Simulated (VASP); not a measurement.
## TiSi2: electric field gradients with PBE

Crystal: TiSi2.

```xyz
6
Lattice="0.0000 4.0356 4.2615 2.3388 0.0000 4.2615 2.3388 4.0356 0.0000" Properties=species:S:1:pos:R:3 pbc="T T T"
Ti    3.5082    6.0535    6.3922
Ti    2.3388    4.0356    4.2615
Si    1.1694    0.6699    2.1307
Si    1.1694    3.3657    2.1307
Si    2.3388    1.3479    4.2615
Si    2.3388    6.7234    4.2615
```

This cell differs from its parent crystal: equal xx and yy strain of -2 %.

```
Program                : VASP 6.6.1
Task                   : electric field gradients
Functional             : PBE
Potentials or basis    : VASP PAW PBE potentials, release 64 (Ti_sv, Si)
Cutoff                 : 520 eV
k mesh                 : 8 × 8 × 8
Occupations            : fermi-dirac, width 0.08 eV
Spin                   : no spin polarisation
Dipole correction      : no
Further INCAR settings : ALGO = Normal; EDIFF = 1e-08; NBANDS = 29
```

```
Pressure                                : 8.5 GPa
Largest force                           : 0.246 eV/Å
Band gap on the k mesh                  : zero (bands 20 and 21 overlap by 1.91 eV)
Largest electric field gradient by atom : Ti -7.1; Si -31.7 V/Å²
```

Forces in eV/Å, atoms in the order of the input:
```
Ti   0.000  0.000  0.000
Ti   0.000  0.000  0.000
Si   0.000  0.246  0.000
Si   0.000 -0.246  0.000
Si   0.000 -0.246  0.000
Si   0.000  0.246  0.000
```

Stress tensor (GPa, compression positive):
```
11.06  0.00  0.00
 0.00 10.10  0.00
 0.00  0.00  4.27
```

Levels at points of the mesh, in eV from the Fermi level:
```tsv
k point	band 17	band 18	band 19	band 20	band 21	band 22	band 23	band 24
(0.00, 0.00, 0.00)	-2.41	-1.86	-1.66	-1.47	-0.99	2.06	3.38	3.45
(0.50, 0.00, 0.00)	-2.11	-1.09	-0.09	0.16	1.10	1.38	1.79	2.39
(0.50, 0.50, 0.00)	-1.56	-1.56	-1.08	-1.08	0.64	0.64	3.40	3.40
(0.50, 0.00, 0.50)	-2.52	-2.52	-0.85	-0.85	1.32	1.32	3.41	3.41
(0.00, 0.50, 0.50)	-1.31	-1.31	-0.63	-0.63	0.83	0.83	2.38	2.38
```

Electric field gradients, principal values (V/Å²):
| atom | least | middle | greatest (by size) |
| --- | --- | --- | --- |
| 1 Ti | 2.104 | 4.984 | -7.089 |
| 2 Ti | 2.104 | 4.984 | -7.089 |
| 3 Si | 10.311 | 21.355 | -31.667 |
| 4 Si | 10.311 | 21.356 | -31.667 |
| 5 Si | 10.311 | 21.355 | -31.667 |
| 6 Si | 10.311 | 21.356 | -31.667 |

Run time: 5.4 min on 1 thread of Intel(R) Xeon(R) Platinum 8488C (Sapphire Rapids), on a shared host, peak memory 0.35 GiB.

Caveat: the cell differs from its parent crystal (equal xx and yy strain of -2 %); the stress differs along the axes, from 4 to 11 GPa; without QUAD_EFG the Cq values of the log hold for a quadrupole moment of 1 mb, not for the nuclei.
